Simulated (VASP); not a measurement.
Wanted: the native input for a VASP 6.6.1 run.

* Task: single point
* Functional: r2SCAN
* Potentials or basis: VASP PAW PBE potentials, release 64 (Ge_d)
* Cutoff: 520 eV
* k mesh: 18 × 18 × 10
* Occupations: gaussian, width 0.15 eV
* Spin: no spin polarisation
* Dipole correction: no
* Further INCAR settings: ALGO = Normal; EDIFF = 1e-07; NBANDS = 21

Ge:

```
Ge
1.0
     1.51781   -2.64658    0.00000
     1.51781    2.64658    0.00000
     0.00000    0.00000    4.72760
Ge
2
Direct
  0.66655 0.33345 0.25000
  0.33345 0.66655 0.75000
```

This cell differs from its parent crystal: strain +0.0200 x Voigt [1, 1, 0, 0, 0, 0].

One way to write it, as run:

POSCAR

```
Ge
1.0
    1.5178139835     -2.6465834022      0.0000000000
    1.5178139835      2.6465834022      0.0000000000
    0.0000000000      0.0000000000      4.7275957900
Ge
2
Direct
    0.6665533700      0.3334466300      0.2500000000
    0.3334466300      0.6665533700      0.7500000000
```

INCAR.step1

```
PREC     = Accurate       # precision mode
ENCUT    = 520            # plane-wave cutoff, eV
ISMEAR   = 0              # smearing method
SIGMA    = 0.15           # smearing width, eV
LREAL    = F              # projectors in reciprocal space
LASPH    = T              # aspherical terms in the spheres
NELM     = 100            # most SCF steps
NBANDS   = 21             # bands
GGA      = PE             # functional
ALGO     = Normal         # electronic algorithm
EDIFF    = 1E-4           # SCF threshold, eV
LWAVE    = T              # write WAVECAR
LCHARG   = F              # write CHGCAR
```

INCAR.step2

```
PREC     = Accurate       # precision mode
ENCUT    = 520            # plane-wave cutoff, eV
EDIFF    = 1E-7           # SCF threshold, eV
ISMEAR   = 0              # smearing method
SIGMA    = 0.15           # smearing width, eV
LREAL    = F              # projectors in reciprocal space
LASPH    = T              # aspherical terms in the spheres
NELM     = 100            # most SCF steps
ALGO     = Normal         # electronic algorithm
ISIF     = 2              # what is computed and relaxed
LWAVE    = F              # write WAVECAR
LCHARG   = T              # write CHGCAR
METAGGA  = R2SCAN         # meta-GGA
LMIXTAU  = T            
LELF     = T              # ELF
LVHAR    = T            
NBANDS   = 21             # bands
ISTART   = 1
```

KPOINTS

```
regular mesh
0
Gamma
  18 18 10
```

Potentials or basis: VASP PAW PBE potentials, release 64 (Ge_d).

The run is started by

```sh
$ cat potpaw_PBE.64/Ge_d/POTCAR > POTCAR
$ cp INCAR.step1 INCAR
$ mpirun -np 1 vasp_std > vasp.out
$ cp INCAR.step2 INCAR
$ mpirun -np 1 vasp_std > vasp.out
```

Results of the run:

```json
{"Pressure": "-1.0 GPa", "Band gap on the k mesh": "zero (bands 14 and 15 overlap by 9.59 eV)"}
```

Caveat: the cell differs from its parent crystal (strain +0.0200 x Voigt [1, 1, 0, 0, 0, 0]); the PAW data sets were made with another functional, which shifts forces and pressure a little.

Wall time 35 min on 1 thread of AMD EPYC (Zen 3) (shared host), peak memory 0.4 GiB.
